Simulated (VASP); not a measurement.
Here is a VASP 6.6.1 calculation.

Contents of INCAR:

```
PREC = Accurate
ENCUT = 500
EDIFF = 1E-6
ISMEAR = 0
SIGMA = 0.15
LREAL = False
LASPH = True
NELM = 120
ALGO = Normal
ISIF = 2
LWAVE = False
LCHARG = False
GGA = PE
NBANDS = 45
GGA_COMPAT = False
```

Contents of KPOINTS:

```
Automatic mesh
0
Gamma
  3 3 2
```

The input POSCAR:

```
Ga2Ge2Se3
1.0
    5.2899905489     -2.9794326279     -0.2034306934
    5.2899905489      2.9794326279     -0.2034306934
   -5.4329151064      0.0000000000      5.0557907559
Ga Ge Se
2 2 3
Direct
    0.5000000000      0.5000000000      0.5000000000
    0.5000000000      0.5000000000      0.0000000000
    0.0000000000      0.5000000000      0.0000000000
    0.5000000000      0.0000000000      0.0000000000
    0.0000000000      0.5000000000      0.5000000000
    0.5000000000      0.0000000000      0.5000000000
    0.0000000000      0.0000000000      0.5000000000
```

Potentials or basis: VASP PAW PBE potentials, release 64 (Ga_d, Ge_d, Se).

Launch:

```bash
$ cat potpaw_PBE.64/Ga_d/POTCAR potpaw_PBE.64/Ge_d/POTCAR potpaw_PBE.64/Se/POTCAR > POTCAR
$ mpirun -np 1 vasp_std > vasp.out
```

Question: What does it give for the band gap on the k mesh?

Answer: Zero (bands 36 and 37 overlap by 0.87 eV).

Question: Predict the pressure.

Answer: -0.2 GPa.

Stress tensor (GPa, compression positive):
```
-0.63  0.00 -0.04
 0.00  0.20  0.00
-0.04  0.00 -0.02
```

Caveat: the k points lie up to 0.46 Å⁻¹ apart, too coarse for converged energies and pressures of a metal.

Cost: the PBE single point behind this (7 atoms in its input) took 2.4 min of wall time on one MPI rank of Intel Xeon (Emerald Rapids). The host was shared with other jobs.
